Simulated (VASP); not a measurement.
ZrO2, 3 atoms in the cell. Symmetry: Fm-3m, No. 225, cubic system. The conventional cell has a = 4.840 Å, b = 4.840 Å, c = 4.840 Å, α = 90.00°, β = 90.00°, γ = 90.00°. Zr (site symmetry m-3m) has 8 O at 2.10 Å within 2.8 Å. O (site symmetry -43m) has 4 Zr at 2.10 Å and 6 O at 2.42 Å within 2.8 Å. 

| Item | Value |
| --- | --- |
| Program | VASP 6.6.1 |
| Task | single point |
| Functional | PBE |
| Potentials or basis | VASP PAW PBE potentials, release 64 (Zr_sv, O) |
| Cutoff | 600 eV |
| k mesh | 3 × 3 × 3 |
| Occupations | gaussian, width 0.01 eV |
| Spin | no spin polarisation |
| Dipole correction | no |
| Further INCAR settings | ALGO = Normal; EDIFF = 1e-06; NBANDS = 19 |

Potentials or basis: VASP PAW PBE potentials, release 64 (Zr_sv, O).

Command:

```bash
$ cat potpaw_PBE.64/Zr_sv/POTCAR potpaw_PBE.64/O/POTCAR > POTCAR
$ mpirun -np 1 vasp_std > vasp.out
```

Hardware: 1 thread of Intel Xeon 6975P-C, on a shared host.

Q: How long does it take, and how much memory?

A: Run time: 6.5 s on 1 thread of Intel Xeon 6975P-C, with other jobs on the host, peak memory 0.15 GiB. Counts: scf iterations 14, k points 4.
